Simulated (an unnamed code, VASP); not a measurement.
ZrB2: VASP beside the unnamed code

```
Zr B
1.0
     3.13334    0.00000    0.00000
    -1.56667    2.71355    0.00000
     0.00000    0.00000    3.48906
Zr B
1 2
Direct
  0.00000 0.00000 0.00000
  0.33333 0.66667 0.50000
  0.66667 0.33333 0.50000
```

Alike in both runs: functional LDA; k mesh 18 × 18 × 12; occupations fermi-dirac, width 0.15 eV; no spin polarisation.

The unnamed code relaxed the structure, and its values are those at the end. VASP's run is a single point on that final structure, the one shown.

|  | VASP | unnamed code |
| --- | --- | --- |
| version | VASP 6.6.1 | unnamed code |
| potentials or method | VASP PAW LDA potentials, release 64 (Zr_sv, B), cutoff 520 eV | scalar-relativistic, plane waves, PAW |
| valence electrons in the cell | 18 | 18 |

```tsv
	VASP	unnamed code	unnamed code less VASP
gap on the k mesh at the Fermi level (eV)	none	none	-
pressure (GPa)	0.4	0.0	-0.45
```

LDA's correlation is that of Perdew and Zunger in VASP and of Perdew and Wang (1992) in the unnamed code. A gap of «none» marks a metal or a gap that the smearing closes.

How long it took:

- unnamed code: 7.2 s of wall time on 4 threads of an Arm Neoverse V1, started by `dft run input.yaml --threads 4 --pin off --max-ram 10240MiB --backend cpu --events-out ev --progress --plain --runs-dir out`.

Each run was timed once on a shared host, so it is rough. The unnamed code's time covers its whole relaxation, of 4 steps. The unnamed code was a development build.
